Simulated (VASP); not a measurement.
# BiSe4 (P4mm) in VASP: single point with PBE

Aim: the single point of BiSe4 with PBE.

Program: VASP 6.6.1. These are calculated values, not measurements. Logs are shortened: lines on timing, memory, paths and dates and some standing lists are left out, and cuts for length are marked.

### Step 1. The cell of the first run

It takes space group P4mm (No. 99, tetragonal). The conventional cell has a = 5.942 Å, b = 5.942 Å, c = 4.098 Å, α = 90.00°, β = 90.00°, γ = 90.00°. Bi (site symmetry 4mm) has 8 Se at 3.07 to 3.15 Å and 2 Bi at 4.10 Å within 4.1 Å. Within 3.5 Å of Se (site symmetry m) lie 4 Se at 2.64 to 3.30 Å and 2 Bi at 3.07 to 3.15 Å.

The cell was generated, and may not be a known phase.

### Step 2. Single point, PBE

The input, INCAR:

```
SYSTEM = BiSe4
PREC = Accurate
ENCUT = 500
EDIFF = 1E-6
ISMEAR = 0
SIGMA = 0.2
LREAL = .False.
LASPH = .True.
NELM = 120
ALGO = Normal
ISIF = 2
LWAVE = .False.
LCHARG = .False.
GGA = PE
NBANDS = 28
GGA_COMPAT = .False.
```

The input, KPOINTS:

```
Automatic mesh
0
Gamma
  3 3 4
  0 0 0
```

The input, POSCAR:

```
BiSe4
1.0
    5.9424307250      0.0000000000      0.0000000000
    0.0000000000      5.9424307250      0.0000000000
    0.0000000000      0.0000000000      4.0975332725
Bi Se
1 4
Direct
    0.0000000000      0.0000000000      0.7946993417
    0.7219332670      0.7219332670      0.2796917446
    0.2780667330      0.2780667330      0.2796917446
    0.2780667330      0.7219332670      0.2796917446
    0.7219332670      0.2780667330      0.2796917446
```

Potentials or basis: VASP PAW PBE potentials, release 64 (Bi_d, Se).

Launch:

```bash
> cat potpaw_PBE.64/Bi_d/POTCAR potpaw_PBE.64/Se/POTCAR > POTCAR
> mpirun -np 1 vasp_std > vasp.out
```

OUTCAR:

```text
SYSTEM = BiSe4
   PREC = Accurate
   ENCUT = 500
   EDIFF = 1E-6
   ISMEAR = 0
   LREAL = .False.
   LASPH = .True.
   NELM = 120
   ISIF = 2
   GGA = PE

 ion  position               nearest neighbor table
   1  0.000  0.000  0.795-   2 3.07   3 3.07   4 3.07   5 3.07   2 3.15   3 3.15   4 3.15   5 3.15

   2  0.722  0.722  0.280-   4 2.64   5 2.64   1 3.07   1 3.15
   3  0.278  0.278  0.280-   4 2.64   5 2.64   1 3.07   1 3.15
   4  0.278  0.722  0.280-   2 2.64   3 2.64   1 3.07   1 3.15
   5  0.722  0.278  0.280-   2 2.64   3 2.64   1 3.07   1 3.15

  LATTYP: Found a simple tetragonal cell.
 ALAT       =     5.9424307250
 C/A-ratio  =     0.6895382483

  Lattice vectors:

 A1 = (   5.9424307250,   0.0000000000,   0.0000000000)
 A2 = (   0.0000000000,   5.9424307250,   0.0000000000)
 A3 = (   0.0000000000,   0.0000000000,   4.0975332725)

Analysis of symmetry for initial positions (statically):
=====================================================================
 Subroutine PRICEL returns:
 Original cell was already a primitive cell.

 Routine SETGRP: Setting up the symmetry group for a
 simple tetragonal supercell.

 Subroutine GETGRP returns: Found  8 space group operations
 (whereof  8 operations were pure point group operations)
 out of a pool of 16 trial point group operations.

The static configuration has the point symmetry C_4v.

Analysis of symmetry for dynamics (positions and initial velocities):
=====================================================================
 Subroutine PRICEL returns:
 Original cell was already a primitive cell.

 Routine SETGRP: Setting up the symmetry group for a
 simple tetragonal supercell.

 Subroutine GETGRP returns: Found  8 space group operations
 (whereof  8 operations were pure point group operations)
 out of a pool of 16 trial point group operations.

The dynamic configuration has the point symmetry C_4v.

 Subroutine INISYM returns: Found  8 space group operations
 (whereof  8 operations are pure point group operations),
 and found     1 'primitive' translations

----------------------------------------------------------------------------------------

                                     Primitive cell

  volume of cell :     144.6941

  direct lattice vectors                    reciprocal lattice vectors
     5.942430725  0.000000000  0.000000000     0.168281305  0.000000000  0.000000000
     0.000000000  5.942430725  0.000000000     0.000000000  0.168281305  0.000000000
     0.000000000  0.000000000  4.097533272     0.000000000  0.000000000  0.244049269

  length of vectors
     5.942430725  5.942430725  4.097533272     0.168281305  0.168281305  0.244049269

  position of ions in fractional coordinates (direct lattice)
     0.000000000  0.000000000  0.794699342
     0.721933267  0.721933267  0.279691745
     0.278066733  0.278066733  0.279691745
     0.278066733  0.721933267  0.279691745
     0.721933267  0.278066733  0.279691745

  ion indices of the primitive-cell ions
   primitive index   ion index
                 1           1
                 2           2
                 3           3
                 4           4
                 5           5

----------------------------------------------------------------------------------------

 KPOINTS: Automatic mesh

Automatic generation of k-mesh.
 Grid dimensions read from file:
 generate k-points for:    3    3    4

 Generating k-lattice:

  Cartesian coordinates                     Fractional coordinates (reciprocal lattice)
     0.056093768  0.000000000  0.000000000     0.333333333  0.000000000  0.000000000
     0.000000000  0.056093768  0.000000000     0.000000000  0.333333333  0.000000000
     0.000000000  0.000000000  0.061012317     0.000000000  0.000000000  0.250000000

  Length of vectors
     0.056093768  0.056093768  0.061012317

  Shift w.r.t. Gamma in fractional coordinates (k-lattice)
     0.000000000  0.000000000  0.000000000

 Subroutine IBZKPT returns following result:
 ===========================================

 Found      9 irreducible k-points:

 Following reciprocal coordinates:
            Coordinates               Weight
  0.000000  0.000000  0.000000      1.000000
  0.333333  0.000000  0.000000      4.000000
  0.333333  0.333333  0.000000      4.000000
  0.000000  0.000000  0.250000      2.000000
  0.333333  0.000000  0.250000      8.000000
  0.333333  0.333333  0.250000      8.000000
  0.000000  0.000000  0.500000      1.000000
  0.333333  0.000000  0.500000      4.000000
  0.333333  0.333333  0.500000      4.000000
   k-points           NKPTS =      9   k-points in BZ     NKDIM =      9   number of bands    NBANDS=     28
   number of dos      NEDOS =    301   number of ions     NIONS =      5
   total plane-waves  NPLWV =  69120
   dimension x,y,z NGX =    48 NGY =   48 NGZ =   30
   dimension x,y,z NGXF=    96 NGYF=   96 NGZF=   60
   ions per type =               1   4
   NGX,Y,Z   is equivalent  to a cutoff of  13.43, 13.43, 12.17 a.u.
   NGXF,Y,Z  is equivalent  to a cutoff of  26.86, 26.86, 24.34 a.u.
 SYSTEM =  BiSe4
   PREC   = accura    normal or accurate (medium, high low for compatibility)
   ISTART =      0    job   : 0-new  1-cont  2-samecut
   ICHARG =      2    charge: 1-file 2-atom 10-const
   ISPIN  =      1    spin polarized calculation?
   LNONCOLLINEAR =      F non collinear calculations
   LSORBIT =      F    spin-orbit coupling
   LASPH  =      T    aspherical Exc in radial PAW
   ENCUT  =  500.0 eV  36.75 Ry    6.06 a.u.  10.83 10.83  7.47*2*pi/ulx,y,z
   NELM   =    120;   NELMIN=  2; NELMDL= -5     # of ELM steps
   EDIFF  = 0.1E-05   stopping-criterion for ELM
   LREAL  =      F    real-space projection
[... 7 lines left out ...]
   TEBEG  =    0.0;   TEEND  =   0.0 temperature during run
   PSTRESS=    0.0 pullay stress
   NELECT =      39.0000    total number of electrons
   NUPDOWN=      -1.0000    fix difference up-down
   EMIN   =  10.00;   EMAX   =-10.00  energy-range for DOS
   EFERMI =   0.00;   METHOD = LEGACY
   ISMEAR =     0;   SIGMA  =   0.20  broadening in eV -4-tet -1-fermi 0-gaus
   EFERMI_NEDOS =   21; number of points for ismear=-14 and -15
   IALGO  =     38    algorithm
   IMIX   =      4    mixing-type and parameters
     AMIX     =   0.40;   BMIX     =  1.00
     AMIX_MAG =   1.60;   BMIX_MAG =  1.00
  volume/ion in A,a.u.               =      28.94       195.29
  Fermi-wavevector in a.u.,A,eV,Ry     =   1.057498  1.998381 15.215416  1.118301
  Thomas-Fermi vector in A             =   2.192773
   LORBIT       =      0    0 simple, 1 ext, 2 COOP (PROOUT), +10 PAW based schemes
   GGA     = PE    functional components
   LHFCALC =     F    Hartree Fock is set to
   AEXX    =    0.0000 exact exchange contribution
   IVDW    =     0    specifies the selected vdW correction
   LEPSILON=     F    determine dielectric tensor
   LRPA    =     F    only Hartree local field effects (RPA)
 non-spin polarized calculation
 Gauss-broadening in eV      SIGMA  =   0.20
  energy-cutoff  :      500.00
  volume of cell :      144.69
 maximum number of plane-waves:      3699
 NGX is ok and might be reduce to    48

 number of electron      39.0000000 magnetization

 Free energy of the ion-electron system (eV)
  ---------------------------------------------------
  ext. energy  EPLUGINS =         0.00000000
  ---------------------------------------------------
  free energy    TOTEN  =       -17.48322400 eV

  energy without entropy =      -17.42204080  energy(sigma->0) =      -17.45263240

 E-fermi :   3.5947     XC(G=0):  -8.9757

 val. band max:        3.5777675583   @ k =   0.3333   0.3333   0.2500
 cond. band min:       3.6204850480   @ k =   0.3333   0.3333   0.5000
 fundamental gap:      0.0427174897
 Fermi energy:         3.5947362351

 k-point     1 :       0.0000    0.0000    0.0000
  band No.  band energies     occupation
      1     -19.7060      2.00000
      2     -19.7051      2.00000
      3     -19.7031      2.00000
      4     -19.6880      2.00000
      5     -19.6880      2.00000
      6     -11.3604      2.00000
[... 20 lines left out ...]
     27       9.3198      0.00000
     28       9.9636      0.00000

 k-point     2 :       0.3333    0.0000    0.0000
  band No.  band energies     occupation
      1     -19.7059      2.00000
      2     -19.7051      2.00000
      3     -19.7032      2.00000
      4     -19.6880      2.00000
      5     -19.6880      2.00000
      6     -11.0249      2.00000
[... 20 lines left out ...]
     27       9.9418      0.00000
     28      10.1029      0.00000

 k-point     3 :       0.3333    0.3333    0.0000
  band No.  band energies     occupation
      1     -19.7058      2.00000
      2     -19.7051      2.00000
      3     -19.7034      2.00000
      4     -19.6880      2.00000
      5     -19.6880      2.00000
      6     -10.7243      2.00000
[... 20 lines left out ...]
     27       9.2973      0.00000
     28      10.9169      0.00000

 k-point     4 :       0.0000    0.0000    0.2500
  band No.  band energies     occupation
      1     -19.7055      2.00000
      2     -19.7017      2.00000
      3     -19.6949      2.00000
      4     -19.6949      2.00000
      5     -19.6899      2.00000
      6     -11.1676      2.00000
[... 20 lines left out ...]
     27       8.5098      0.00000
     28      10.8598      0.00000

 k-point     5 :       0.3333    0.0000    0.2500
  band No.  band energies     occupation
      1     -19.7054      2.00000
      2     -19.7018      2.00000
      3     -19.6951      2.00000
      4     -19.6949      2.00000
      5     -19.6899      2.00000
      6     -10.8634      2.00000
[... 20 lines left out ...]
     27       9.2598      0.00000
     28      10.1571      0.00000

 k-point     6 :       0.3333    0.3333    0.2500
  band No.  band energies     occupation
      1     -19.7053      2.00000
      2     -19.7019      2.00000
      3     -19.6951      2.00000
      4     -19.6950      2.00000
      5     -19.6899      2.00000
      6     -10.5990      2.00000
[... 20 lines left out ...]
     27       9.9139      0.00000
     28      10.4313      0.00000

 k-point     7 :       0.0000    0.0000    0.5000
  band No.  band energies     occupation
      1     -19.7050      2.00000
      2     -19.7019      2.00000
      3     -19.7019      2.00000
      4     -19.7003      2.00000
      5     -19.6747      2.00000
      6     -10.9454      2.00000
[... 20 lines left out ...]
     27      10.3027      0.00000
     28      10.7373      0.00000

 k-point     8 :       0.3333    0.0000    0.5000
  band No.  band energies     occupation
      1     -19.7049      2.00000
      2     -19.7021      2.00000
      3     -19.7018      2.00000
      4     -19.7003      2.00000
      5     -19.6747      2.00000
      6     -10.6942      2.00000
[... 20 lines left out ...]
     27      10.8516      0.00000
     28      10.9251      0.00000

 k-point     9 :       0.3333    0.3333    0.5000
  band No.  band energies     occupation
      1     -19.7048      2.00000
      2     -19.7020      2.00000
      3     -19.7020      2.00000
      4     -19.7004      2.00000
      5     -19.6746      2.00000
      6     -10.4762      2.00000
[... 20 lines left out ...]
     27      10.9101      0.00000
     28      11.1839      0.00000

------------------------ aborting loop because EDIFF is reached ----------------------------------------

  FORCE on cell =-STRESS in cart. coord.  units (eV):
  Direction    XX          YY          ZZ          XY          YZ          ZX
  --------------------------------------------------------------------------------------
  -------------------------------------------------------------------------------------
  Total        0.0662647      0.0662647     -0.1746026      0.0000000      0.0000000     -0.0000000
  in kB        0.7337399      0.7337399     -1.9333507      0.0000000      0.0000000     -0.0000000
  external PRESSURE =      -0.1552903 kB  Pullay stress =       0.0000000 kB

 VOLUME and BASIS-vectors are now :
 -----------------------------------------------------------------------------
  energy-cutoff  :      500.00
  volume of cell :      144.69
      direct lattice vectors                 reciprocal lattice vectors
     5.942430725  0.000000000  0.000000000     0.168281305  0.000000000  0.000000000
     0.000000000  5.942430725  0.000000000     0.000000000  0.168281305  0.000000000
     0.000000000  0.000000000  4.097533272     0.000000000  0.000000000  0.244049269

 POSITION                                       TOTAL-FORCE (eV/Angst)
 -----------------------------------------------------------------------------------
      0.00000      0.00000      3.25631         0.000000      0.000000     -0.009296
      4.29004      4.29004      1.14605        -0.003298     -0.003298      0.002324
      1.65239      1.65239      1.14605         0.003298      0.003298      0.002324
      1.65239      4.29004      1.14605         0.003298     -0.003298      0.002324
      4.29004      1.65239      1.14605        -0.003298      0.003298      0.002324
 -----------------------------------------------------------------------------------
    total drift:                               -0.000000      0.000000     -0.000622

  FREE ENERGIE OF THE ION-ELECTRON SYSTEM (eV)
  ---------------------------------------------------
  free  energy   TOTEN  =       -17.4832240002 eV

  energy  without entropy=      -17.4220407999  energy(sigma->0) =      -17.45263240
```

It took 27 s on 1 thread of Intel Xeon 8481C, shared host; peak memory 0.25 GiB.

Results:

| Item | Value |
| --- | --- |
| Free energy | -17.4832 eV |
| Pressure | 0.0 GPa |
| Largest force | 0.009 eV/Å |
| Band gap on the k mesh | zero (an odd number of electrons rules out a gap without spin polarisation) |

Forces on the atoms (eV/Å):
```
Bi   0.000  0.000 -0.009
Se  -0.003 -0.003  0.002
Se   0.003  0.003  0.002
Se   0.003 -0.003  0.002
Se  -0.003  0.003  0.002
```

Levels at points of the mesh, in eV from the Fermi level:
| k point | band 17 | band 18 | band 19 | band 20 | band 21 | band 22 |
| --- | --- | --- | --- | --- | --- | --- |
| (0.00, 0.00, 0.00) | -1.09 | 0.34 | 0.98 | 0.98 | 1.62 | 2.30 |
| (0.00, 0.00, 0.50) | -3.32 | -0.82 | 0.99 | 1.81 | 1.81 | 1.93 |

Caveat: the k points lie up to 0.38 Å⁻¹ apart, too coarse for converged energies and pressures of a metal; spin-orbit coupling is left out, which moves the levels of the heavy elements; an odd number of electrons without spin polarisation forces a metal; a magnetic or distorted state may lie lower.

The gap in the log of VASP goes by the Fermi energy; the results here count the filled bands.